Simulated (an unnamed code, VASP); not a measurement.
# Two plane-wave programs on PbF2

```
Pb F
1.0
     0.00000    2.95795    2.95795
     2.95795    0.00000    2.95795
     2.95795    2.95795    0.00000
Pb F
1 2
Direct
  0.00000 0.00000 0.00000
  0.75000 0.75000 0.75000
  0.25845 0.25845 0.24155
```

Alike in both runs: task single point; functional PBE; k mesh 4 × 4 × 4; occupations gaussian, width 0.1 eV; no spin polarisation.

|  | VASP | unnamed code |
| --- | --- | --- |
| version | VASP 6.6.1 | unnamed code |
| potentials or method | VASP PAW PBE potentials, release 64 (Pb_d, F) | scalar-relativistic, plane waves, PAW |
| plane-wave cutoff (eV) | 600 | 420 |
| valence electrons in the cell | 28 | 28 |

```csv
,VASP,unnamed code,unnamed code less VASP
gap on the k mesh at the Fermi level (eV),4.41,4.41,+0.005
least direct gap on the mesh (eV),4.56,4.56,+0.001
pressure (GPa),2.9,3.2,+0.24
"traceless stress, the component that is largest in VASP (GPa)",-0.48,-0.48,+0.007
rms of the force components (eV/Å),0.057,0.056,-0.0004
```

Atom by atom the forces differ by 0.000 eV/Å (rms over components).

The k mesh is coarse, so the values compare programs but aren't converged. Neither program's run includes spin-orbit coupling.

Run times:

- unnamed code: 5.8 s of wall time on 1 thread (processor not recorded), started by `dft run input.yaml --threads 1 --pin off --max-ram 1331MiB --backend cpu --events-out ev --progress --plain --runs-dir out`.

Each time is that of a single run on a host shared with other jobs, which can slow it. A run may also have computed things that aren't shown. The unnamed code was a development build.
